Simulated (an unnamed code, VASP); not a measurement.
## CsAg: VASP beside the unnamed code

```xyz
8
Lattice="2.6063 -4.5733 -0.0029 -7.8580 -4.5961 0.0050 0.0068 -0.0018 -9.5281" Properties=species:S:1:pos:R:3 pbc="T T T"
Cs   -7.8602   -4.5876    0.0031
Cs   -7.8608   -4.5871   -4.7582
Cs   -2.6288   -4.5771    0.0011
Cs   -2.6224   -4.5807   -4.7630
Ag   -5.2377   -6.1213   -7.1382
Ag   -5.2432   -6.1196   -2.3820
Ag   -0.0042   -6.1170   -7.1494
Ag   -0.0064   -6.1210   -2.3825
```

Change from the starting cell: cell x4, atoms moved at random (sigma 0.1 Å) and cell strained at random (1.5 %), then relaxed without symmetry.

Alike in both runs: functional PBE; k mesh 4 × 2 × 2; occupations gaussian, width 0.1 eV; no spin polarisation.

The unnamed code relaxed the structure, and its values are those at the end. VASP's run is a single point on that final structure, the one shown.

|  | VASP | unnamed code |
| --- | --- | --- |
| version | VASP 6.6.1 | unnamed code |
| potentials or method | VASP PAW PBE potentials, release 64 (Cs_sv, Ag), cutoff 520 eV | scalar-relativistic, plane waves, PAW |
| valence electrons in the cell | 80 | 112 |

VASP gave:

| Property | Result |
| --- | --- |
| gap on the k mesh at the Fermi level (eV) | 1.11 |
| least direct gap on the mesh (eV) | 1.16 |
| pressure (GPa) | 0.0 |

Q: What did the unnamed code give for the same quantities?

A: gap on the k mesh at the Fermi level (eV): 1.11; least direct gap on the mesh (eV): 1.17; pressure (GPa): 0.0.

VASP's potentials hold 80 valence electrons a cell and the unnamed code's 112, so a difference there can come from the potentials and not from the codes.

Spin-orbit coupling is off throughout.

Time and hardware:

- unnamed code: 149 s of wall time on 1 thread of an Intel Xeon at 2.8 GHz (Skylake/Cascade Lake), started by `dft run input.yaml --threads 1 --pin off --max-ram 2048MiB --backend cpu --events-out ev --progress --plain --runs-dir out`.

Each run was timed once on a shared host, so it is rough. The unnamed code's time covers its whole relaxation, of 6 steps. The unnamed code was a development build.
